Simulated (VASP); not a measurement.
A run of VASP 6.6.1 is set up as follows.

INCAR

```
SYSTEM = CdC2
  PREC = Accurate
  ENCUT = 700
  EDIFF = 1E-6
  ISMEAR = 0
  SIGMA = 0.01
  LREAL = .FALSE.
  LASPH = .TRUE.
  NELM = 120
  ALGO = Normal
  ISIF = 2
  LWAVE = .FALSE.
  LCHARG = .FALSE.
  GGA = PE
  NBANDS = 21
  GGA_COMPAT = .FALSE.
```

File KPOINTS:

```
Automatic mesh
0
G
  10 10 10
  0 0 0
```

Contents of POSCAR:

```
CdC2
1.0
   -1.7309696973      2.3224878208      2.5857346574
    1.7309696973     -2.3224878208      2.5857346574
    1.7309696973      2.3224878208     -2.5857346574
Cd C
1 2
Direct
    0.0000000000      0.0000000000      0.0000000000
    0.3643482566      0.5000000000      0.8643482566
    0.6356517434      0.5000000000      0.1356517434
```

Potentials or basis: VASP PAW PBE potentials, release 64 (Cd_sv_GW, C).

Run with:

```bash
$ cat potpaw_PBE.64/Cd_sv_GW/POTCAR potpaw_PBE.64/C/POTCAR > POTCAR
$ mpirun -np 1 vasp_std > vasp.out
```

Question: Predict the pressure.

Answer: 1.6 GPa.

Question: Estimate the band gap on the k mesh.

Answer: 0.99 eV (least direct gap 1.70 eV).

Forces on the atoms (eV/Å):
```
Cd   0.000  0.000  0.000
C    0.000 -0.102  0.000
C    0.000  0.102  0.000
```

A k mesh can miss the band edges.

Time and hardware: the PBE single point behind this (3 atoms in its input) took 3.9 min (wall time) on one MPI rank of Intel Xeon Platinum 8259CL (Skylake/Cascade Lake). The host was shared, so the time is rough.
